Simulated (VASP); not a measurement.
Ti, 8 atoms in the cell. It takes space group P6_3/mmc (No. 194, hexagonal). The conventional cell has a = 2.758 Å, b = 2.758 Å, c = 4.920 Å, α = 90.00°, β = 90.00°, γ = 120.00°. Ti (site symmetry -6m2) has 12 Ti at 2.76 to 2.93 Å within 3.6 Å. 

```yaml
Program: VASP 6.6.1
Task: single point
Functional: PBE
Potentials_or_basis: VASP PAW PBE potentials, release 64 (Ti_sv)
Cutoff: 550 eV
k_mesh: 9 × 9 × 7
Occupations: gaussian, width 0.1 eV
Spin: no spin polarisation
Dipole_correction: no
Second_try: not_converged
Further_INCAR_settings: ALGO = All; EDIFF = 1e-06; NBANDS = 58
```

Potentials or basis: VASP PAW PBE potentials, release 64 (Ti_sv).

The run is started by

```bash
$ cat potpaw_PBE.64/Ti_sv/POTCAR > POTCAR
$ mpirun -np 4 vasp_std > vasp.out
```

Hardware: 4 MPI ranks on Intel(R) Xeon(R) Platinum 8375C CPU @ 2.90GHz (Ice Lake), on a shared host.

Q: Estimate the wall time of this run.

A: Wall time 3.1 min on 4 MPI ranks on Intel(R) Xeon(R) Platinum 8375C CPU @ 2.90GHz (Ice Lake), on a shared host, peak memory 0.74 GiB a rank. Counts: scf iterations 33, k points 48.
